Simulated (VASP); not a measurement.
# Co (Fm-3m) in VASP: a series of runs, part 2 of 3

VASP 6.6.1.

## Step 3: Single point, PBE+U, collinear spin, ferromagnetic start

INCAR

```
ALGO = Normal
EDIFF = 1E-6
ENCUT = 690
GGA = PE
GGA_COMPAT = False
ISIF = 2
ISMEAR = -1
ISPIN = 2
LASPH = True
LCHARG = True
LDAU = True
LDAUJ = 0
LDAUL = 2
LDAUPRINT = 1
LDAUTYPE = 2
LDAUU = 2.7
LELF = True
LMAXMIX = 4
LORBIT = 11
LREAL = False
LVHAR = True
LWAVE = False
MAGMOM = 4.2 4.2
NBANDS = 28
NELM = 200
PREC = Accurate
SIGMA = 0.05
```

KPOINTS

```
k-points
0
Gamma
  6 12 12
```

POSCAR

```
Co
1.0
    0.0000000000      3.5890000000      3.5890000000
    1.7945000000      0.0000000000      1.7945000000
    1.7945000000      1.7945000000      0.0000000000
Co
2
Direct
    0.0000000000      0.0000000000      0.0000000000
    0.5000000000      0.0000000000      0.0000000000
```

Potentials or basis: VASP PAW PBE potentials, release 64 (Co_sv).

Run with:

```
$ cat potpaw_PBE.64/Co_sv/POTCAR > POTCAR
$ mpirun -np 1 vasp_std > vasp.out
```

OUTCAR:

```text
EDIFF = 1E-6
   ENCUT = 690
   GGA = PE
   ISIF = 2
   ISMEAR = -1
   ISPIN = 2
   LASPH = True
   LORBIT = 11
   LREAL = False
   NELM = 200
   PREC = Accurate

 ion  position               nearest neighbor table
   1  0.000  0.000  0.000-   2 2.54   2 2.54   2 2.54   2 2.54   2 2.54   2 2.54
   2  0.500  0.000  0.000-   1 2.54   1 2.54   1 2.54   1 2.54   1 2.54   1 2.54

  LATTYP: Found a trigonal (rhomboedric) cell.
 ALAT       =     4.3956093434
 COS(alpha) =     0.8333333333

  Lattice vectors:

 A1 = (   1.7945000000,  -1.7945000000,  -3.5890000000)
 A2 = (   3.5890000000,  -1.7945000000,  -1.7945000000)
 A3 = (   1.7945000000,  -3.5890000000,  -1.7945000000)

Analysis of symmetry for initial positions (statically):
=====================================================================
 Subroutine PRICEL returns following result:

  LATTYP: Found a face centered cubic cell.
 ALAT       =     3.5890000000
[... 12 lines left out ...]
 Subroutine GETGRP returns: Found 12 space group operations
 (whereof 12 operations were pure point group operations)
 out of a pool of 12 trial point group operations.

The static configuration has the point symmetry D_3d.

Analysis of symmetry for dynamics (positions and initial velocities):
=====================================================================
 Subroutine PRICEL returns following result:

  LATTYP: Found a face centered cubic cell.
 ALAT       =     3.5890000000
[... 12 lines left out ...]
 Subroutine GETGRP returns: Found 12 space group operations
 (whereof 12 operations were pure point group operations)
 out of a pool of 12 trial point group operations.

The dynamic configuration has the point symmetry D_3d.

Analysis of structural, dynamic, and magnetic symmetry:
=====================================================================
 Subroutine PRICEL returns following result:

  LATTYP: Found a face centered cubic cell.
 ALAT       =     3.5890000000
[... 12 lines left out ...]
 Subroutine GETGRP returns: Found 12 space group operations
 (whereof 12 operations were pure point group operations)
 out of a pool of 12 trial point group operations.

The overall configuration has the point symmetry D_3d.

 Subroutine INISYM returns: Found 12 space group operations
 (whereof 12 operations are pure point group operations),
 and found     2 'primitive' translations

----------------------------------------------------------------------------------------

                                     Primitive cell

  volume of cell :      11.5574

  direct lattice vectors                    reciprocal lattice vectors
     0.000000000  1.794500000  1.794500000    -0.278629145  0.278629145  0.278629145
     1.794500000  0.000000000  1.794500000     0.278629145 -0.278629145  0.278629145
     1.794500000  1.794500000  0.000000000     0.278629145  0.278629145 -0.278629145

  length of vectors
[... 171 lines left out ...]
  o =  0.8860  v =  0.0000  0.0000 -0.0000  0.0000  1.0000  0.0000  0.0000  0.0000  0.0000  0.0000      0.0000  0.0000  0.0000  0.0000  0.0000  0.0000  0.0000  0.0000  0.0000  0.0000
  o =  0.8860  v = -0.0000 -0.0000  1.0000  0.0000  0.0000  0.0000  0.0000  0.0000  0.0000  0.0000      0.0000  0.0000  0.0000  0.0000  0.0000  0.0000  0.0000  0.0000  0.0000  0.0000

atom =   2  type =  1  l = 2

 onsite density matrix

spin component  1

  0.8614  0.0000 -0.0000 -0.0000 -0.0000
  0.0000  0.8614 -0.0000  0.0000  0.0000
 -0.0000 -0.0000  0.8860  0.0000 -0.0000
 -0.0000  0.0000  0.0000  0.8614  0.0000
 -0.0000  0.0000 -0.0000  0.0000  0.8860

spin component  2

  0.6433  0.0000  0.0000 -0.0000 -0.0000
  0.0000  0.6433  0.0000  0.0000 -0.0000
  0.0000  0.0000  0.2305 -0.0000  0.0000
 -0.0000  0.0000 -0.0000  0.6433 -0.0000
 -0.0000 -0.0000  0.0000 -0.0000  0.2305

 occupancies and eigenvectors

  o =  0.2305  v =  0.0000  0.0000  0.0000  0.0000  0.0000 -0.0000 -0.0000  0.9997  0.0000 -0.0254      0.0000  0.0000  0.0000  0.0000  0.0000  0.0000  0.0000  0.0000  0.0000  0.0000
  o =  0.2305  v =  0.0000  0.0000  0.0000  0.0000  0.0000 -0.0000  0.0000  0.0254  0.0000  0.9997      0.0000  0.0000  0.0000  0.0000  0.0000  0.0000  0.0000  0.0000  0.0000  0.0000
  o =  0.6433  v =  0.0000  0.0000  0.0000  0.0000  0.0000 -0.5774  0.5774  0.0000 -0.5774  0.0000      0.0000  0.0000  0.0000  0.0000  0.0000  0.0000  0.0000  0.0000  0.0000  0.0000
  o =  0.6433  v =  0.0000  0.0000  0.0000  0.0000  0.0000 -0.5734  0.2166 -0.0000  0.7901 -0.0000      0.0000  0.0000  0.0000  0.0000  0.0000  0.0000  0.0000  0.0000  0.0000  0.0000
  o =  0.6433  v =  0.0000  0.0000  0.0000  0.0000  0.0000 -0.5812 -0.7872 -0.0000 -0.2060  0.0000      0.0000  0.0000  0.0000  0.0000  0.0000  0.0000  0.0000  0.0000  0.0000  0.0000
  o =  0.8614  v = -0.5774  0.5774 -0.0000 -0.5774 -0.0000  0.0000  0.0000  0.0000  0.0000  0.0000      0.0000  0.0000  0.0000  0.0000  0.0000  0.0000  0.0000  0.0000  0.0000  0.0000
  o =  0.8614  v = -0.5763 -0.7891 -0.0000 -0.2128  0.0000  0.0000  0.0000  0.0000  0.0000  0.0000      0.0000  0.0000  0.0000  0.0000  0.0000  0.0000  0.0000  0.0000  0.0000  0.0000
  o =  0.8614  v = -0.5784  0.2099 -0.0000  0.7883 -0.0000  0.0000  0.0000  0.0000  0.0000  0.0000      0.0000  0.0000  0.0000  0.0000  0.0000  0.0000  0.0000  0.0000  0.0000  0.0000
  o =  0.8860  v =  0.0000  0.0000 -0.0000  0.0000  1.0000  0.0000  0.0000  0.0000  0.0000  0.0000      0.0000  0.0000  0.0000  0.0000  0.0000  0.0000  0.0000  0.0000  0.0000  0.0000
  o =  0.8860  v =  0.0000  0.0000 -1.0000 -0.0000 -0.0000  0.0000  0.0000  0.0000  0.0000  0.0000      0.0000  0.0000  0.0000  0.0000  0.0000  0.0000  0.0000  0.0000  0.0000  0.0000

 number of electron      33.9999966 magnetization       3.6368449

 Free energy of the ion-electron system (eV)
  ---------------------------------------------------
  ext. energy  EPLUGINS =         0.00000000
  ---------------------------------------------------
  free energy    TOTEN  =        -9.46449831 eV

  energy without entropy =       -9.45420098  energy(sigma->0) =       -9.45934964

 E-fermi :  11.3697     XC(G=0): -13.4720

 val. band max:       11.3645840826   @ k =   0.0000  -0.4167   0.2500
 cond. band min:      11.3998565645   @ k =   0.3333   0.1667   0.0000
 fundamental gap:      0.0352724819
 Fermi energy:        11.3697125073

 spin component 1

 k-point     1 :       0.0000    0.0000    0.0000
  band No.  band energies     occupation
      1     -84.8660      1.00000
      2     -84.8249      1.00000
      3     -48.2300      1.00000
      4     -48.0118      1.00000
      5     -48.0118      1.00000
      6     -47.9762      1.00000
[... 1481 lines left out ...]
     27      32.9498      0.00000
     28      36.0714      0.00000

 [... further k-points ...]

------------------------ aborting loop because EDIFF is reached ----------------------------------------

  FORCE on cell =-STRESS in cart. coord.  units (eV):
  Direction    XX          YY          ZZ          XY          YZ          ZX
  --------------------------------------------------------------------------------------
  -------------------------------------------------------------------------------------
  Total       -0.6125701     -0.6125701     -0.6125701      0.0000487     -0.0000487      0.0000487
  in kB      -42.4596104    -42.4596104    -42.4596104      0.0033749     -0.0033749      0.0033749
  external PRESSURE =     -42.4596104 kB  Pullay stress =       0.0000000 kB

 VOLUME and BASIS-vectors are now :
 -----------------------------------------------------------------------------
  energy-cutoff  :      690.00
  volume of cell :       23.11
      direct lattice vectors                 reciprocal lattice vectors
     0.000000000  3.589000000  3.589000000    -0.139314572  0.139314572  0.139314572
     1.794500000  0.000000000  1.794500000     0.278629145 -0.278629145  0.278629145
     1.794500000  1.794500000  0.000000000     0.278629145  0.278629145 -0.278629145

 POSITION                                       TOTAL-FORCE (eV/Angst)
 -----------------------------------------------------------------------------------
      0.00000      0.00000      0.00000         0.000000     -0.000000     -0.000000
      0.00000      1.79450      1.79450        -0.000000      0.000000      0.000000
 -----------------------------------------------------------------------------------
    total drift:                                0.000000      0.000000      0.000000

  FREE ENERGIE OF THE ION-ELECTRON SYSTEM (eV)
  ---------------------------------------------------
  free  energy   TOTEN  =        -9.4644983097 eV

  energy  without entropy=       -9.4542009771  energy(sigma->0) =       -9.45934964

 total charge

# of ion       s       p       d       tot
------------------------------------------
    1        2.233   6.104   6.718  15.056
    2        2.233   6.104   6.718  15.056
--------------------------------------------------
tot          4.466  12.209  13.437  30.111

 magnetization (x)

# of ion       s       p       d       tot
------------------------------------------
    1       -0.002  -0.017   1.963   1.943
    2       -0.002  -0.017   1.963   1.943
--------------------------------------------------
tot         -0.005  -0.035   3.926   3.886
```

stdout:

```text
POSCAR found type information on POSCAR Co
 POSCAR found :  1 types and       2 ions
 scaLAPACK will be used
 LDA part: xc-table for (Slater+PW92), standard interpolation
 -----------------------------------------------------------------------------
|                                                                             |
|           W    W    AA    RRRRR   N    N  II  N    N   GGGG   !!!           |
|           W    W   A  A   R    R  NN   N  II  NN   N  G    G  !!!           |
|           W    W  A    A  R    R  N N  N  II  N N  N  G       !!!           |
|           W WW W  AAAAAA  RRRRR   N  N N  II  N  N N  G  GGG   !            |
|           WW  WW  A    A  R   R   N   NN  II  N   NN  G    G                |
|           W    W  A    A  R    R  N    N  II  N    N   GGGG   !!!           |
|                                                                             |
|     Your reciprocal lattice and k-lattice belong to different lattice       |
|     classes:                                                                |
|                                                                             |
|        The reciprocal lattice is rhombohedral (trigonal),                   |
|        whereas your k-lattice is body-centered cubic.                       |
|                                                                             |
|     Results are often still useful ...                                      |
|                                                                             |
 -----------------------------------------------------------------------------

 POSCAR, INCAR and KPOINTS ok, starting setup
 FFT: planning ... GRIDC
 FFT: planning ... GRID_SOFT
 FFT: planning ... GRID
 WAVECAR not read
 entering main loop
```

Run time: 3.1 min. Hardware: 1 thread of Intel Xeon Platinum 8375C at 2.90GHz (Ice Lake), shared host; peak memory 0.28 GiB.

What came out:

```
Free energy                                           : -9.4645 eV
Pressure                                              : -4.2 GPa
Net moment                                            : 3.64 μB per cell
Site moments                                          : Co +1.94 μB
Valence electrons inside the program's atomic spheres : Co 15.06
```

Eigenvalues of the final occupation matrices:
```csv
site,spin,trace,eigenvalues
site 1 d,1,4.36,0.86 0.86 0.86 0.89 0.89
site 1 d,2,2.39,0.23 0.23 0.64 0.64 0.64
site 2 d,1,4.36,0.86 0.86 0.86 0.89 0.89
site 2 d,2,2.39,0.23 0.23 0.64 0.64 0.64
```

Caveat: the cell stands under tension; the U is typed as a test and isn't derived for this compound. The state reached can hang on the start; a lower one may exist.

[end of part 2 of 3]
